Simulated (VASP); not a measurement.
Set up this calculation in VASP 6.6.1, as the native input.

| Property | Result |
| --- | --- |
| Task | single point |
| Functional | PBE |
| Dispersion | D3(BJ) |
| Potentials or basis | VASP PAW PBE potentials, release 64 (Zr_sv, Se) |
| Cutoff | 400 eV |
| k mesh | 9 × 9 × 1 |
| Occupations | gaussian, width 0.1 eV |
| Spin | no spin polarisation |
| Dipole correction | yes |
| Further INCAR settings | ALGO = Normal; EDIFF = 1e-06; NBANDS = 19; NELMDL = -8 |

The structure of ZrSe2 lies in POSCAR:

```
ZrSe2
1.0
    3.8376428611      0.0000000000      0.0000000000
   -1.9188214306      3.3234962084      0.0000000000
    0.0000000000      0.0000000000     21.2756152758
Zr Se
1 2
Direct
    0.0000000000      0.0000000000      0.2864219365
    0.3333333333      0.6666666667      0.3613341261
    0.6666666667      0.3333333333      0.2115097468
```

These files were run (other wordings do the same):

INCAR

```
ALGO     = Normal         # electronic algorithm
DIPOL    = 0.5 0.5 0.286
EDIFF    = 1E-6           # SCF threshold, eV
ENCUT    = 400            # plane-wave cutoff, eV
GGA      = PE             # functional
GGA_COMPAT= F            
IDIPOL   = 3            
ISIF     = 2              # what is computed and relaxed
ISMEAR   = 0              # smearing method
IVDW     = 12             # dispersion correction
LASPH    = T              # aspherical terms in the spheres
LCHARG   = T              # write CHGCAR
LDIPOL   = T            
LELF     = T              # ELF
LREAL    = F              # projectors in reciprocal space
LVACPOTAV= T            
LVHAR    = T            
LWAVE    = F              # write WAVECAR
NBANDS   = 19             # bands
NELM     = 120            # most SCF steps
NELMDL   = -8           
PREC     = Accurate       # precision mode
SIGMA    = 0.1            # smearing width, eV
```

KPOINTS

```
k-points
0
Gamma
  9 9 1
```

Potentials or basis: VASP PAW PBE potentials, release 64 (Zr_sv, Se).

Launch:

```sh
$ cat potpaw_PBE.64/Zr_sv/POTCAR potpaw_PBE.64/Se/POTCAR > POTCAR
$ mpirun -np 1 vasp_std > vasp.out
```

Results of the run:

The largest force is 0.338 eV/Å, the band gap on the k mesh is 0.57 eV (least direct gap 1.14 eV) and the dispersion energy per atom is -0.261 eV.

Caveat: semilocal functionals underestimate gaps, and a narrow one can read as zero.

It took 96 s on 1 thread of Intel Xeon 8259CL, on a shared host, peak memory 0.33 GiB.
